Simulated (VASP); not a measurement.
A run of VASP 6.6.1:

File INCAR:

```
  PREC = Accurate
  ENCUT = 500
  EDIFF = 1E-6
  ISMEAR = 0
  SIGMA = 0.01
  LREAL = False
  LASPH = True
  NELM = 120
  ALGO = Normal
  ISIF = 2
  LWAVE = False
  LCHARG = True
  GGA = CA
  LELF = True
  LVHAR = True
  NBANDS = 17
  GGA_COMPAT = False
```

The input KPOINTS:

```
regular mesh
0
Gamma
  4 4 4
```

POSCAR

```
TlCl
1.0
    3.7936346945      0.0000000000      0.0000000000
    0.0000000000      3.7936346945      0.0000000000
    0.0000000000      0.0000000000      3.7936346945
Tl Cl
1 1
Direct
    0.0000000000      0.0000000000      0.0000000000
    0.5000000000      0.5000000000      0.5000000000
```

Potentials or basis: VASP PAW LDA potentials, release 64 (Tl_d, Cl).

The run is started by

```console
$ cat potpaw_LDA.64/Tl_d/POTCAR potpaw_LDA.64/Cl/POTCAR > POTCAR
$ mpirun -np 1 vasp_std > vasp.out
```

Hardware: 1 thread of Intel(R) Xeon(R) 6975P-C (Granite Rapids) (shared host).

Estimate the wall time of this run.

Run time: 3.1 s on 1 thread of Intel(R) Xeon(R) 6975P-C (Granite Rapids), with other jobs on the host, peak memory 0.14 GiB. Counts: scf iterations 12, k points 10.
